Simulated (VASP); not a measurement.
# CuNiAu (P3m1) in VASP: a series of runs

Runs on CuNiAu. Level: PBE. Tasks: single point.

Program: VASP 6.6.1. These are calculated values, not measurements. Logs are shortened: lines on timing, memory, paths and dates and some standing lists are left out, and cuts for length are marked.

## 1. The cell of the first run

Symmetry: P3m1, No. 156, trigonal system. Conventional cell: a = 2.746 Å, b = 2.746 Å, c = 6.341 Å, α = 90.00°, β = 90.00°, γ = 120.00°. Within 3.6 Å of Au (site symmetry 3m) lie 3 Ni at 2.71 Å and 3 Cu at 2.74 Å and 6 Au at 2.75 Å. Cu (site symmetry 3m) has 3 Ni at 2.48 Å and 3 Au at 2.74 Å and 6 Cu at 2.75 Å within 3.3 Å. Ni (site symmetry 3m) has 3 Cu at 2.48 Å and 3 Au at 2.71 Å and 6 Ni at 2.75 Å within 3.3 Å.

## 2. Single point, PBE, collinear spin, ferromagnetic start

INCAR

```
PREC     = Accurate       # precision mode
ENCUT    = 600            # plane-wave cutoff, eV
EDIFF    = 1E-6           # SCF threshold, eV
ISMEAR   = 0              # smearing method
SIGMA    = 0.1            # smearing width, eV
LREAL    = False          # projectors in reciprocal space
LASPH    = True           # aspherical terms in the spheres
NELM     = 200            # most SCF steps
ALGO     = Normal         # electronic algorithm
ISIF     = 2              # what is computed and relaxed
LWAVE    = False          # write WAVECAR
LCHARG   = False          # write CHGCAR
ISPIN    = 2              # spin polarisation
MAGMOM   = 0 0.6 1        # initial moments
LORBIT   = 11             # projections on sites
LMAXMIX  = 4              # l up to which the mixer works
GGA      = PE             # functional
NBANDS   = 27             # bands
GGA_COMPAT= False
```

KPOINTS

```
regular mesh
0
Gamma
  8 8 3
```

POSCAR

```
CuNiAu
1.0
    2.7458229106      0.0000000000      0.0000000000
   -1.3729114553      2.3779523948      0.0000000000
    0.0000000000      0.0000000000      6.3409791168
Au Cu Ni
1 1 1
Direct
    0.3333333333      0.6666666667      0.9978560000
    0.0000000000      0.0000000000      0.3509230000
    0.6666666667      0.3333333333      0.6512210000
```

Potentials or basis: VASP PAW PBE potentials, release 64 (Au, Cu, Ni).

Launch:

```
$ cat potpaw_PBE.64/Au/POTCAR potpaw_PBE.64/Cu/POTCAR potpaw_PBE.64/Ni/POTCAR > POTCAR
$ mpirun -np 1 vasp_std > vasp.out
```

OUTCAR:

```text
PREC = Accurate
   ENCUT = 600
   EDIFF = 1E-6
   ISMEAR = 0
   LREAL = False
   LASPH = True
   NELM = 200
   ISIF = 2
   ISPIN = 2
   LORBIT = 11
   GGA = PE

 ion  position               nearest neighbor table
   1  0.333  0.667  0.998-   3 2.71   3 2.71   3 2.71   2 2.74   2 2.74   2 2.74
   2  0.000  0.000  0.351-   3 2.48   3 2.48   3 2.48   1 2.74   1 2.74   1 2.74
   3  0.667  0.333  0.651-   2 2.48   2 2.48   2 2.48   1 2.71   1 2.71   1 2.71

  LATTYP: Found a hexagonal cell.
 ALAT       =     2.7458229106
 C/A-ratio  =     2.3093183076

  Lattice vectors:

 A1 = (   2.7458229106,   0.0000000000,   0.0000000000)
 A2 = (  -1.3729114553,   2.3779523948,   0.0000000000)
 A3 = (   0.0000000000,   0.0000000000,   6.3409791168)

Analysis of symmetry for initial positions (statically):
=====================================================================
 Subroutine PRICEL returns:
 Original cell was already a primitive cell.

 Routine SETGRP: Setting up the symmetry group for a
 hexagonal supercell.

 Subroutine GETGRP returns: Found  6 space group operations
 (whereof  6 operations were pure point group operations)
 out of a pool of 24 trial point group operations.

The static configuration has the point symmetry C_3v.

Analysis of symmetry for dynamics (positions and initial velocities):
=====================================================================
 Subroutine PRICEL returns:
 Original cell was already a primitive cell.

 Routine SETGRP: Setting up the symmetry group for a
 hexagonal supercell.

 Subroutine GETGRP returns: Found  6 space group operations
 (whereof  6 operations were pure point group operations)
 out of a pool of 24 trial point group operations.

The dynamic configuration has the point symmetry C_3v.

Analysis of structural, dynamic, and magnetic symmetry:
=====================================================================
 Subroutine PRICEL returns:
 Original cell was already a primitive cell.

 Routine SETGRP: Setting up the symmetry group for a
 hexagonal supercell.

 Subroutine GETGRP returns: Found  6 space group operations
 (whereof  6 operations were pure point group operations)
 out of a pool of 24 trial point group operations.

The overall configuration has the point symmetry C_3v.

 Subroutine INISYM returns: Found  6 space group operations
 (whereof  6 operations are pure point group operations),
 and found     1 'primitive' translations

----------------------------------------------------------------------------------------
[... 119 lines left out ...]
   GGA     = PE    functional components
   LHFCALC =     F    Hartree Fock is set to
   AEXX    =    0.0000 exact exchange contribution
   IVDW    =     0    specifies the selected vdW correction
   LEPSILON=     F    determine dielectric tensor
   LRPA    =     F    only Hartree local field effects (RPA)
 spin polarized calculation
 Gauss-broadening in eV      SIGMA  =   0.10
  energy-cutoff  :      600.00
  volume of cell :       41.40
 maximum number of plane-waves:      1417
 NGX is ok and might be reduce to    24
   NGX = 11   NGY = 11   NGZ = 25

 number of electron      32.0000001 magnetization       0.1750193

 Free energy of the ion-electron system (eV)
  ---------------------------------------------------
  ext. energy  EPLUGINS =         0.00000000
  ---------------------------------------------------
  free energy    TOTEN  =       -12.08227964 eV

  energy without entropy =      -12.07034418  energy(sigma->0) =      -12.07631191

 E-fermi :   8.2851     XC(G=0): -12.6156

 val. band max:        8.2842109600   @ k =   0.0000   0.3750   0.3333
 cond. band min:       8.2989554981   @ k =  -0.1250   0.3750   0.3333
 fundamental gap:      0.0147445380
 Fermi energy:         8.2851406017

 spin component 1

 k-point     1 :       0.0000    0.0000    0.0000
  band No.  band energies     occupation
      1      -1.2806      1.00000
      2       1.1433      1.00000
      3       3.3671      1.00000
      4       3.3671      1.00000
      5       3.5773      1.00000
      6       4.6796      1.00000
[... 709 lines left out ...]
     26      24.0584      0.00000
     27      24.8632      0.00000

 [... further k-points ...]

 spin component 2

 k-point     1 :       0.0000    0.0000    0.0000
  band No.  band energies     occupation
      1      -1.2879      1.00000
      2       1.1351      1.00000
      3       3.3588      1.00000
      4       3.3588      1.00000
      5       3.5783      1.00000
      6       4.6759      1.00000
[... 709 lines left out ...]
     26      24.0568      0.00000
     27      24.8648      0.00000

 [... further k-points ...]

------------------------ aborting loop because EDIFF is reached ----------------------------------------

  FORCE on cell =-STRESS in cart. coord.  units (eV):
  Direction    XX          YY          ZZ          XY          YZ          ZX
  --------------------------------------------------------------------------------------
  -------------------------------------------------------------------------------------
  Total        0.1111645      0.1111645      0.4743850     -0.0000000      0.0000000      0.0000000
  in kB        4.3017457      4.3017457     18.3573314     -0.0000000      0.0000000      0.0000000
  external PRESSURE =       8.9869410 kB  Pullay stress =       0.0000000 kB

 VOLUME and BASIS-vectors are now :
 -----------------------------------------------------------------------------
  energy-cutoff  :      600.00
  volume of cell :       41.40
      direct lattice vectors                 reciprocal lattice vectors
     2.745822911  0.000000000  0.000000000     0.364189546  0.210264933  0.000000000
    -1.372911455  2.377952395  0.000000000     0.000000000  0.420529865  0.000000000
     0.000000000  0.000000000  6.340979117     0.000000000  0.000000000  0.157704352

 POSITION                                       TOTAL-FORCE (eV/Angst)
 -----------------------------------------------------------------------------------
     -0.00000      1.58530      6.32738         0.000000      0.000000     -0.021604
      0.00000      0.00000      2.22520        -0.000000      0.000000      0.000730
      1.37291      0.79265      4.12938         0.000000      0.000000      0.020874
 -----------------------------------------------------------------------------------
    total drift:                               -0.000000     -0.000000      0.000160

  FREE ENERGIE OF THE ION-ELECTRON SYSTEM (eV)
  ---------------------------------------------------
  free  energy   TOTEN  =       -12.0822796446 eV

  energy  without entropy=      -12.0703441759  energy(sigma->0) =      -12.07631191

 total charge

# of ion       s       p       d       tot
------------------------------------------
    1        0.606   0.454   8.718   9.778
    2        0.412   0.325   9.185   9.922
    3        0.413   0.356   8.350   9.120
--------------------------------------------------
tot          1.432   1.135  26.253  28.820

 magnetization (x)

# of ion       s       p       d       tot
------------------------------------------
    1       -0.001  -0.002  -0.006  -0.010
    2       -0.002  -0.002   0.002  -0.003
    3       -0.001  -0.004   0.202   0.197
--------------------------------------------------
tot         -0.004  -0.009   0.198   0.185
```

It took 1.7 min on 1 thread of Oxide Virtual Turin-like, shared host; peak memory 0.2 GiB.

Results:

```
Free energy                                           : -12.0823 eV
Pressure                                              : 0.9 GPa
Largest force                                         : 0.022 eV/Å
Net moment                                            : 0.18 μB per cell
Site moments                                          : Au -0.01; Cu -0.00; Ni +0.20 μB
Valence electrons inside the program's atomic spheres : Au 9.78; Cu 9.92; Ni 9.12
```

Forces in eV/Å, atoms in the order of the input:
```
Au   0.000  0.000 -0.022
Cu   0.000  0.000  0.001
Ni   0.000  0.000  0.021
```

Caveat: spin-orbit coupling is left out, which moves the levels of the heavy elements.

## 3. Single point, PBE, collinear spin, ferromagnetic start

INCAR

```
  ALGO = Normal
  EDIFF = 1E-6
  ENCUT = 600
  GGA = PE
  GGA_COMPAT = F
  ISIF = 2
  ISMEAR = 0
  ISPIN = 2
  LASPH = T
  LCHARG = F
  LMAXMIX = 4
  LORBIT = 11
  LREAL = F
  LWAVE = F
  MAGMOM = 0 0.6 1
  NBANDS = 27
  NELM = 200
  PREC = Accurate
  SIGMA = 0.1
```

KPOINTS

```
k-points
0
Gamma
  10 10 4
```

POSCAR is that of step 2.

Potentials or basis: VASP PAW PBE potentials, release 64 (Au, Cu, Ni).

Launch:

```
$ cat potpaw_PBE.64/Au/POTCAR potpaw_PBE.64/Cu/POTCAR potpaw_PBE.64/Ni/POTCAR > POTCAR
$ mpirun -np 1 vasp_std > vasp.out
```

Run time: 3.8 min. Hardware: 1 thread of Oxide Virtual Turin-like, shared host; peak memory 0.25 GiB.

Results (log left out):

| Quantity | Value |
| --- | --- |
| Free energy | -12.0877 eV |
| Pressure | 1.2 GPa |
| Largest force | 0.024 eV/Å |
| Net moment | 0.15 μB per cell |
| Site moments | Au -0.01; Cu -0.01; Ni +0.19 μB |
| Valence electrons inside the program's atomic spheres | Au 9.78; Cu 9.92; Ni 9.12 |

Forces in eV/Å, atoms in the order of the input:
```
Au   0.000  0.000 -0.012
Cu   0.000  0.000 -0.012
Ni   0.000  0.000  0.024
```

Stress tensor (GPa, compression positive):
```
0.96 0.00 0.00
0.00 0.96 0.00
0.00 0.00 1.79
```

Levels at points of the mesh, in eV from the Fermi level:
Spin up:
```
           k point  band 14  band 15  band 16  band 17  band 18  band 19
(0.00, 0.00, 0.00)    -1.36    -1.14    -1.14    -0.48    -0.48     9.53
(0.50, 0.00, 0.00)    -0.43    -0.19     0.70     1.30     1.76     4.80
(0.00, 0.00, 0.50)    -1.11    -1.11    -0.40    -0.40     0.02     4.95
(0.50, 0.00, 0.50)    -0.78    -0.63    -0.20     1.22     1.94     3.86
```
Spin down:
```tsv
k point	band 12	band 13	band 14	band 15	band 16	band 17	band 18	band 19	band 20	band 21
(0.00, 0.00, 0.00)	-1.96	-1.96	-1.22	-0.92	-0.92	-0.34	-0.34	9.53	10.18	15.49
(0.50, 0.00, 0.00)	-1.53	-0.67	-0.31	0.08	0.73	1.36	1.74	4.80	5.34	7.57
(0.00, 0.00, 0.50)	-2.10	-1.63	-0.90	-0.90	-0.26	-0.26	0.01	4.97	15.43	15.56
(0.50, 0.00, 0.50)	-1.20	-0.79	-0.72	-0.50	0.07	1.26	1.98	3.89	8.19	9.54
```

Caveat: spin-orbit coupling is left out, which moves the levels of the heavy elements.
